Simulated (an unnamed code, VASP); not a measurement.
## InSe: VASP beside the unnamed code

Contents of INCAR:

```
PREC     = Accurate       # precision mode
ENCUT    = 500            # plane-wave cutoff, eV
EDIFF    = 1E-6           # SCF threshold, eV
ISMEAR   = 0              # smearing method
SIGMA    = 0.03           # smearing width, eV
LREAL    = False          # projectors in reciprocal space
LASPH    = True           # aspherical terms in the spheres
NELM     = 120            # most SCF steps
ALGO     = Normal         # electronic algorithm
ISIF     = 2              # what is computed and relaxed
LWAVE    = False          # write WAVECAR
LCHARG   = True           # write CHGCAR
GGA      = PS             # functional
LELF     = True           # ELF
LVHAR    = True         
NBANDS   = 69             # bands
GGA_COMPAT= False
```

The input KPOINTS:

```
Automatic mesh
0
Gamma
  10 10 2
```

The input POSCAR:

```
InSe
1.0
   -1.9999996503     -3.4641010095      0.0000000000
    1.9999996503     -3.4641010095      0.0000000000
    0.0000000000      0.0000000000     25.4500100000
In Se
6 6
Direct
    0.0000000000      0.0000000000      0.7619798685
    0.3333333333      0.3333333333      0.1084107736
    0.6666666667      0.6666666667      0.4351953210
    1.0000000000      1.0000000000      0.8719755471
    0.3333333333      0.3333333333      0.2184064523
    0.6666666667      0.6666666667      0.5451909997
    1.0000000000      1.0000000000      0.3850338930
    0.3333333333      0.3333333333      0.7118184404
    0.6666666667      0.6666666667      0.0582493456
    1.0000000000      1.0000000000      0.5953197493
    0.3333333333      0.3333333333      0.9221042967
    0.6666666667      0.6666666667      0.2685352019
```

Input for the unnamed code:

```yaml
crystal:
  lattice:
    - [-1.9999996503, -3.4641010095, 0.0]
    - [1.9999996503, -3.4641010095, 0.0]
    - [0.0, 0.0, 25.45001]
  atoms:
    - { symbol: In, position: [0.0, 0.0, 0.7619798685] }
    - { symbol: In, position: [0.3333333333, 0.3333333333, 0.1084107736] }
    - { symbol: In, position: [0.6666666667, 0.6666666667, 0.435195321] }
    - { symbol: In, position: [1.0, 1.0, 0.8719755471] }
    - { symbol: In, position: [0.3333333333, 0.3333333333, 0.2184064523] }
    - { symbol: In, position: [0.6666666667, 0.6666666667, 0.5451909997] }
    - { symbol: Se, position: [1.0, 1.0, 0.385033893] }
    - { symbol: Se, position: [0.3333333333, 0.3333333333, 0.7118184404] }
    - { symbol: Se, position: [0.6666666667, 0.6666666667, 0.0582493456] }
    - { symbol: Se, position: [1.0, 1.0, 0.5953197493] }
    - { symbol: Se, position: [0.3333333333, 0.3333333333, 0.9221042967] }
    - { symbol: Se, position: [0.6666666667, 0.6666666667, 0.2685352019] }
basis:
  ecutwfc: 420
kpoints:
  mp_grid: { grid: [10, 10, 2] }
hamiltonian:
  xc: pbesol
scf:
  occupations: { method: gaussian, width: 0.03 }
output:
  forces: true
  stress: true
  eigenvalues: true
```

Alike in both runs: task single point; functional PBEsol; k mesh 10 × 10 × 2; occupations gaussian, width 0.03 eV; no spin polarisation.

```csv
,VASP,unnamed code
version,VASP 6.6.1,unnamed code
potentials or method,"VASP PAW PBE potentials, release 64 (In_d, Se)","scalar-relativistic, plane waves, PAW"
plane-wave cutoff (eV),500,420
valence electrons in the cell,114,174
```

VASP gave:

| Property | Result |
| --- | --- |
| gap on the k mesh at the Fermi level (eV) | 0.41 |
| least direct gap on the mesh (eV) | 0.41 |
| pressure (GPa) | 0.2 |
| traceless stress, the component that is largest in VASP (GPa) | -0.39 |
| rms of the force components (eV/Å) | 0.073 |

Task: Estimate the unnamed code's values.

Result: gap on the k mesh at the Fermi level (eV): 0.42; least direct gap on the mesh (eV): 0.42; pressure (GPa): 0.1; traceless stress, the component that is largest in VASP (GPa): -0.38; rms of the force components (eV/Å): 0.064.

VASP's potentials were made for PBE, not for PBEsol. Atom by atom the forces differ by 0.011 eV/Å (rms over components). VASP's potentials hold 114 valence electrons a cell and the unnamed code's 174, so a difference there can come from the potentials and not from the codes.

Time and hardware:

- unnamed code: 23 s of wall time on 2 threads of an Intel Xeon 6975P-C (Granite Rapids), started by `dft run input.yaml --threads 2 --pin off --max-ram 5120MiB --backend cpu --events-out ev --progress --plain --runs-dir out`.

Each run was timed once on a shared host, so it is rough. A time includes anything else that the run computed. The unnamed code was a development build.
